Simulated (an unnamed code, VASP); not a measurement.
# Zn2S: VASP beside the unnamed code

The input INCAR:

```
SYSTEM = Zn2S
ALGO = Normal
EDIFF = 1E-7
EDIFFG = -0.08
ENCUT = 500
GGA = PE
GGA_COMPAT = .FALSE.
IBRION = 2
ISIF = 3
ISMEAR = 0
LASPH = .TRUE.
LCHARG = .FALSE.
LREAL = .FALSE.
LWAVE = .FALSE.
NELM = 120
NELMIN = 4
NSW = 36
PREC = Accurate
SIGMA = 0.2
```

Contents of KPOINTS:

```
k-points
0
G
  6 6 6
  0 0 0
```

File POSCAR:

```
Zn2S
1.0
    0.0000000000      3.0907496300      3.0907496300
    3.0907496300      0.0000000000      3.0907496300
    3.0907496300      3.0907496300      0.0000000000
Zn S
2 1
Direct
    0.2500000000      0.2500000000      0.2500000000
    0.7500000000      0.7500000000      0.7500000000
    0.0000000000      0.0000000000      0.0000000000
```

Input for the unnamed code:

```yaml
crystal:
  lattice:
    - [0.0, 3.09074963, 3.09074963]
    - [3.09074963, 0.0, 3.09074963]
    - [3.09074963, 3.09074963, 0.0]
  atoms:
    - { symbol: Zn, position: [0.25, 0.25, 0.25] }
    - { symbol: Zn, position: [0.75, 0.75, 0.75] }
    - { symbol: S, position: [0.0, 0.0, 0.0] }
basis:
  ecutwfc: 420
kpoints:
  mp_grid: { grid: [6, 6, 6] }
hamiltonian:
  xc: pbe
scf:
  occupations: { method: gaussian, width: 0.2 }
  lower_state_search: "off"
output:
  forces: true
  stress: true
  eigenvalues: true
relax:
  adjacent_minimum: "off"
  f_tol: 0.08
  max_steps: 16
  cell: { stress_tol: 0.8 }
```

Change from the starting cell: species swapped into the Na2Se type (Fm-3m, No. 225).

Alike in both runs: task relaxation of cell and atoms; functional PBE; k mesh 6 × 6 × 6; occupations gaussian, width 0.2 eV; no spin polarisation.

|  | VASP | unnamed code |
| --- | --- | --- |
| version | VASP 6.6.1 | unnamed code |
| potentials or method | VASP PAW PBE potentials, release 64 (Zn, S) | scalar-relativistic, plane waves, PAW |
| plane-wave cutoff (eV) | 500 | 420 |
| valence electrons in the cell | 30 | 30 |

|  | VASP | unnamed code | unnamed code less VASP |
| --- | --- | --- | --- |
| gap on the k mesh at the Fermi level, each at its own relaxed structure (eV) | none | none | - |
| relaxed volume (Å³/atom) | 19.68 | 19.68 | 0.000 |
| relaxed length of the cell vector where the two differ most in proportion (Å) | 4.371 | 4.371 | 0.0000 |

A gap of «none» marks a metal or a gap that the smearing closes.

Noted on VASP's run: the relaxation stopped at its first step, so nothing moved.

How long it took:

|  | VASP | unnamed code |
| --- | --- | --- |
| wall time | not given | 2.8 s |
| run on | 1 core | 1 thread |
| processor | Intel Xeon 8259CL | Arm Neoverse V2 |
| launch command | `mpirun -np 1 vasp_std > vasp.out` | `dft run input.yaml --threads 1 --pin off --max-ram 2560MiB --backend cpu --events-out ev --progress --plain --runs-dir out` |

Each time is that of a single run on a host shared with other jobs, which can slow it. The unnamed code's time covers its whole relaxation, of 2 steps. The unnamed code was a development build. These times show the scale of the cost.
